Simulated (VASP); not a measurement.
## Si: single point with PBE

Si:

```xyz
8
Lattice="5.4310 0.0000 0.0000 0.0000 5.4310 0.0000 0.0000 0.0000 5.4310" Properties=species:S:1:pos:R:3 pbc="T T T"
Si    0.0000    0.0000    0.0000
Si    1.3578    1.3578    1.3578
Si    0.0000    2.7155    2.7155
Si    1.3578    4.0732    4.0732
Si    2.7155    0.0000    2.7155
Si    4.0732    1.3578    4.0732
Si    2.7155    2.7155    0.0000
Si    4.0732    4.0732    1.3578
```

- Program: VASP 6.6.1
- Task: single point
- Functional: PBE
- Potentials or basis: VASP PAW PBE potentials, release 64 (Si)
- Cutoff: 500 eV
- k mesh: 4 × 4 × 4
- Occupations: gaussian, width 0.01 eV
- Spin: no spin polarisation

```
Pressure               : 1.9 GPa
Band gap on the k mesh : 0.62 eV
```

Levels at points of the mesh, in eV from the valence-band top:
| k point | band 13 | band 14 | band 15 | band 16 | band 17 | band 18 | band 19 | band 20 |
| --- | --- | --- | --- | --- | --- | --- | --- | --- |
| (0.00, 0.00, 0.00) | -2.85 | 0.00 | 0.00 | 0.00 | 0.71 | 0.71 | 0.71 | 0.71 |
| (0.50, 0.00, 0.00) | -1.89 | -1.89 | -1.89 | -1.89 | 1.13 | 1.13 | 3.13 | 3.13 |
| (0.50, 0.50, 0.00) | -1.33 | -1.33 | -1.33 | -1.33 | 2.45 | 2.45 | 2.45 | 2.45 |
| (0.50, 0.50, 0.50) | -1.20 | -1.20 | -1.20 | -1.20 | 1.54 | 1.54 | 1.54 | 1.54 |

It took 35 s on 1 thread of Intel Xeon 8481C (shared host), peak memory 0.23 GiB.

A k mesh can miss the band edges.
